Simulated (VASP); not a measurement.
# AlAs (F-43m) in VASP: settings compared

The runs below take AlAs through single point, with PBEsol, LDA.

Everything below comes from runs of VASP 6.6.1. Logs are shortened: lines on timing, memory, paths and dates and some standing lists are left out, and cuts for length are marked.

## 1. The cell of the first run

Symmetry: F-43m, No. 216, cubic system. Conventional cell: a = 5.678 Å, b = 5.678 Å, c = 5.678 Å, α = 90.00°, β = 90.00°, γ = 90.00°. Within 3.2 Å of Al (site symmetry -43m) lie 4 As at 2.46 Å. As (site symmetry -43m) has 4 Al at 2.46 Å within 3.2 Å.

## 2. Single point, PBEsol

File INCAR:

```
PREC     = Accurate       # precision mode
ENCUT    = 500            # plane-wave cutoff, eV
EDIFF    = 1E-6           # SCF threshold, eV
ISMEAR   = 0              # smearing method
SIGMA    = 0.01           # smearing width, eV
LREAL    = False          # projectors in reciprocal space
LASPH    = True           # aspherical terms in the spheres
NELM     = 120            # most SCF steps
ALGO     = Normal         # electronic algorithm
ISIF     = 2              # what is computed and relaxed
LWAVE    = False          # write WAVECAR
LCHARG   = False          # write CHGCAR
GGA      = PS             # functional
NBANDS   = 11             # bands
GGA_COMPAT= False
```

File KPOINTS:

```
Automatic mesh
0
Gamma
  2 2 2
```

File POSCAR:

```
AlAs
1.0
    0.0000000000      2.8389251756      2.8389251756
    2.8389251756      0.0000000000      2.8389251756
    2.8389251756      2.8389251756      0.0000000000
Al As
1 1
Direct
    0.0000000000      0.0000000000      0.0000000000
    0.2500000000      0.2500000000      0.2500000000
```

Potentials or basis: VASP PAW PBE potentials, release 64 (Al, As).

The run is started by

```bash
$ cat potpaw_PBE.64/Al/POTCAR potpaw_PBE.64/As/POTCAR > POTCAR
$ mpirun -np 1 vasp_std > vasp.out
```

OUTCAR:

```text
PREC = Accurate
   ENCUT = 500
   EDIFF = 1E-6
   ISMEAR = 0
   LREAL = False
   LASPH = True
   NELM = 120
   ISIF = 2
   GGA = PS

 ion  position               nearest neighbor table
   1  0.000  0.000  0.000-   2 2.46   2 2.46   2 2.46   2 2.46
   2  0.250  0.250  0.250-   1 2.46   1 2.46   1 2.46   1 2.46

  LATTYP: Found a face centered cubic cell.
 ALAT       =     5.6778503512

  Lattice vectors:

 A1 = (   0.0000000000,   2.8389251756,   2.8389251756)
 A2 = (   2.8389251756,   0.0000000000,   2.8389251756)
 A3 = (   2.8389251756,   2.8389251756,   0.0000000000)

Analysis of symmetry for initial positions (statically):
=====================================================================
 Subroutine PRICEL returns:
 Original cell was already a primitive cell.

 Routine SETGRP: Setting up the symmetry group for a
 face centered cubic supercell.

 Subroutine GETGRP returns: Found 24 space group operations
 (whereof 24 operations were pure point group operations)
 out of a pool of 48 trial point group operations.

The static configuration has the point symmetry T_d .

Analysis of symmetry for dynamics (positions and initial velocities):
=====================================================================
 Subroutine PRICEL returns:
 Original cell was already a primitive cell.

 Routine SETGRP: Setting up the symmetry group for a
 face centered cubic supercell.

 Subroutine GETGRP returns: Found 24 space group operations
 (whereof 24 operations were pure point group operations)
 out of a pool of 48 trial point group operations.

The dynamic configuration has the point symmetry T_d .

 Subroutine INISYM returns: Found 24 space group operations
 (whereof 24 operations are pure point group operations),
 and found     1 'primitive' translations

----------------------------------------------------------------------------------------

                                     Primitive cell

  volume of cell :      45.7606

  direct lattice vectors                    reciprocal lattice vectors
     0.000000000  2.838925176  2.838925176    -0.176122993  0.176122993  0.176122993
     2.838925176  0.000000000  2.838925176     0.176122993 -0.176122993  0.176122993
     2.838925176  2.838925176  0.000000000     0.176122993  0.176122993 -0.176122993

  length of vectors
     4.014846486  4.014846486  4.014846486     0.305053973  0.305053973  0.305053973

  position of ions in fractional coordinates (direct lattice)
     0.000000000  0.000000000  0.000000000
     0.250000000  0.250000000  0.250000000

  ion indices of the primitive-cell ions
   primitive index   ion index
                 1           1
                 2           2

----------------------------------------------------------------------------------------

 KPOINTS: Automatic mesh

Automatic generation of k-mesh.
 Grid dimensions read from file:
 generate k-points for:    2    2    2

 Generating k-lattice:

  Cartesian coordinates                     Fractional coordinates (reciprocal lattice)
    -0.088061497  0.088061497  0.088061497     0.500000000  0.000000000  0.000000000
     0.088061497 -0.088061497  0.088061497     0.000000000  0.500000000  0.000000000
     0.088061497  0.088061497 -0.088061497     0.000000000  0.000000000  0.500000000

  Length of vectors
     0.152526986  0.152526986  0.152526986

  Shift w.r.t. Gamma in fractional coordinates (k-lattice)
     0.000000000  0.000000000  0.000000000

 Subroutine IBZKPT returns following result:
 ===========================================

 Found      3 irreducible k-points:

 Following reciprocal coordinates:
            Coordinates               Weight
  0.000000  0.000000  0.000000      1.000000
  0.500000  0.000000  0.000000      4.000000
  0.500000  0.500000  0.000000      3.000000
   k-points           NKPTS =      3   k-points in BZ     NKDIM =      3   number of bands    NBANDS=     11
   number of dos      NEDOS =    301   number of ions     NIONS =      2
   total plane-waves  NPLWV =  27000
   dimension x,y,z NGX =    30 NGY =   30 NGZ =   30
   dimension x,y,z NGXF=    60 NGYF=   60 NGZF=   60
   ions per type =               1   1
   NGX,Y,Z   is equivalent  to a cutoff of  12.42, 12.42, 12.42 a.u.
   NGXF,Y,Z  is equivalent  to a cutoff of  24.84, 24.84, 24.84 a.u.
 SYSTEM =  unknown system
   PREC   = accura    normal or accurate (medium, high low for compatibility)
   ISTART =      0    job   : 0-new  1-cont  2-samecut
   ICHARG =      2    charge: 1-file 2-atom 10-const
   ISPIN  =      1    spin polarized calculation?
   LNONCOLLINEAR =      F non collinear calculations
   LSORBIT =      F    spin-orbit coupling
   LASPH  =      T    aspherical Exc in radial PAW
   ENCUT  =  500.0 eV  36.75 Ry    6.06 a.u.   7.32  7.32  7.32*2*pi/ulx,y,z
   NELM   =    120;   NELMIN=  2; NELMDL= -5     # of ELM steps
   EDIFF  = 0.1E-05   stopping-criterion for ELM
   LREAL  =      F    real-space projection
   EDIFFG = 0.1E-04   stopping-criterion for IOM
   NSW    =      0    number of steps for IOM
   IBRION =     -1    ionic relax: 0-MD 1-quasi-New 2-CG
   NFREE  =      0    steps in history (QN), initial steepest desc. (CG)
   ISIF   =      2    stress and relaxation
   ISYM   =      2    0-nonsym 1-usesym 2-fastsym
   POTIM  = 0.5000    time-step for ionic-motion
   TEBEG  =    0.0;   TEEND  =   0.0 temperature during run
   PSTRESS=    0.0 pullay stress
   NELECT =       8.0000    total number of electrons
   NUPDOWN=      -1.0000    fix difference up-down
   EMIN   =  10.00;   EMAX   =-10.00  energy-range for DOS
   EFERMI =   0.00;   METHOD = LEGACY
   ISMEAR =     0;   SIGMA  =   0.01  broadening in eV -4-tet -1-fermi 0-gaus
   EFERMI_NEDOS =   21; number of points for ismear=-14 and -15
   IALGO  =     38    algorithm
   IMIX   =      4    mixing-type and parameters
     AMIX     =   0.40;   BMIX     =  1.00
     AMIX_MAG =   1.60;   BMIX_MAG =  1.00
  volume/ion in A,a.u.               =      22.88       154.40
  Fermi-wavevector in a.u.,A,eV,Ry     =   0.915393  1.729842 11.400923  0.837944
  Thomas-Fermi vector in A             =   2.040129
   LORBIT       =      0    0 simple, 1 ext, 2 COOP (PROOUT), +10 PAW based schemes
   GGA     = PS    functional components
   LHFCALC =     F    Hartree Fock is set to
   AEXX    =    0.0000 exact exchange contribution
   IVDW    =     0    specifies the selected vdW correction
   LEPSILON=     F    determine dielectric tensor
   LRPA    =     F    only Hartree local field effects (RPA)
 non-spin polarized calculation
 Gauss-broadening in eV      SIGMA  =   0.01
  energy-cutoff  :      500.00
  volume of cell :       45.76
 maximum number of plane-waves:      1211
 NGX is ok and might be reduce to    30
   NGX = 15   NGY = 15   NGZ = 15

 number of electron       8.0000000 magnetization

 Free energy of the ion-electron system (eV)
  ---------------------------------------------------
  ext. energy  EPLUGINS =         0.00000000
  ---------------------------------------------------
  free energy    TOTEN  =        -8.04176232 eV

  energy without entropy =       -8.04176232  energy(sigma->0) =       -8.04176232

 E-fermi :   4.1782     XC(G=0):  -8.9915

 val. band max:        4.0744728929   @ k =   0.0000   0.0000   0.0000
 cond. band min:       5.1857090865   @ k =   0.5000   0.5000   0.0000
 fundamental gap:      1.1112361936
 Fermi energy:         4.1781872137

 k-point     1 :       0.0000    0.0000    0.0000
  band No.  band energies     occupation
      1      -7.7718      2.00000
      2       4.0745      2.00000
      3       4.0745      2.00000
      4       4.0745      2.00000
      5       5.9164      0.00000
      6       8.0755      0.00000
      7       8.0755      0.00000
      8       8.0755      0.00000
      9      12.5852      0.00000
     10      12.8243      0.00000
     11      12.8243      0.00000

 k-point     2 :       0.5000    0.0000    0.0000
  band No.  band energies     occupation
      1      -6.2997      2.00000
      2      -1.6472      2.00000
      3       3.2160      2.00000
      4       3.2160      2.00000
      5       5.9620      0.00000
      6       8.4598      0.00000
      7       8.4598      0.00000
      8      11.4897      0.00000
      9      15.0585      0.00000
     10      15.3197      0.00000
     11      15.3197      0.00000

 k-point     3 :       0.5000    0.5000    0.0000
  band No.  band energies     occupation
      1      -5.7226      2.00000
      2      -1.5019      2.00000
      3       1.8191      2.00000
      4       1.8191      2.00000
      5       5.1857      0.00000
      6       6.1057      0.00000
      7      14.1327      0.00000
      8      14.1327      0.00000
      9      15.6924      0.00000
     10      16.4389      0.00000
     11      16.4389      0.00000

------------------------ aborting loop because EDIFF is reached ----------------------------------------

  FORCE on cell =-STRESS in cart. coord.  units (eV):
  Direction    XX          YY          ZZ          XY          YZ          ZX
  --------------------------------------------------------------------------------------
  -------------------------------------------------------------------------------------
  Total        1.5153428      1.5153428      1.5153428      0.0000000     -0.0000000     -0.0000000
  in kB       53.0554042     53.0554042     53.0554042      0.0000000     -0.0000000     -0.0000000
  external PRESSURE =      53.0554042 kB  Pullay stress =       0.0000000 kB

 VOLUME and BASIS-vectors are now :
 -----------------------------------------------------------------------------
  energy-cutoff  :      500.00
  volume of cell :       45.76
      direct lattice vectors                 reciprocal lattice vectors
     0.000000000  2.838925176  2.838925176    -0.176122993  0.176122993  0.176122993
     2.838925176  0.000000000  2.838925176     0.176122993 -0.176122993  0.176122993
     2.838925176  2.838925176  0.000000000     0.176122993  0.176122993 -0.176122993

 POSITION                                       TOTAL-FORCE (eV/Angst)
 -----------------------------------------------------------------------------------
      0.00000      0.00000      0.00000         0.000000      0.000000      0.000000
      1.41946      1.41946      1.41946        -0.000000     -0.000000     -0.000000
 -----------------------------------------------------------------------------------
    total drift:                                0.000000      0.000000      0.000000

  FREE ENERGIE OF THE ION-ELECTRON SYSTEM (eV)
  ---------------------------------------------------
  free  energy   TOTEN  =        -8.0417623152 eV

  energy  without entropy=       -8.0417623152  energy(sigma->0) =       -8.04176232
```

Run time: 4.6 s. Hardware: 1 thread of Intel Xeon 6975P-C, shared host; peak memory 0.16 GiB.

Results:

* Free energy: -8.0418 eV
* Pressure: 5.3 GPa
* Band gap on the k mesh: 1.11 eV, indirect (least direct gap 1.84 eV)

Caveat: the k points lie up to 0.96 Å⁻¹ apart; the PAW data sets were made with another functional, which shifts forces and pressure a little. Expect the measured gap to be larger: semilocal functionals such as PBEsol lack the derivative discontinuity.

## 3. Single point, LDA

File INCAR:

```
ALGO = Normal
EDIFF = 1E-6
ENCUT = 500
GGA_COMPAT = F
ISIF = 2
ISMEAR = 0
LASPH = T
LCHARG = F
LREAL = F
LWAVE = F
NBANDS = 11
NELM = 120
PREC = Accurate
SIGMA = 0.01
```

File KPOINTS:

```
k-points
0
Gamma
  4 4 4
```

POSCAR is that of step 2.

Potentials or basis: VASP PAW LDA potentials, release 64 (Al, As).

The run is started by

```bash
$ cat potpaw_LDA.64/Al/POTCAR potpaw_LDA.64/As/POTCAR > POTCAR
$ mpirun -np 1 vasp_std > vasp.out
```

Wall time 3.9 s (1 thread of Intel Xeon 6975P-C, shared host); peak memory 0.14 GiB.

Results (log left out):

* Free energy: -10.3878 eV
* Pressure: -1.3 GPa
* Band gap on the k mesh: 1.32 eV, indirect (least direct gap 1.80 eV)

Levels at points of the mesh, in eV from the valence-band top:
```
           k point  band 2  band 3  band 4  band 5  band 6  band 7
(0.00, 0.00, 0.00)    0.00    0.00    0.00    1.80    4.20    4.20
(0.50, 0.00, 0.00)   -5.58   -0.82   -0.82    1.96    4.60    4.60
(0.50, 0.50, 0.00)   -5.44   -2.17   -2.17    1.32    2.17   10.11
```

Caveat: the k points lie up to 0.48 Å⁻¹ apart.
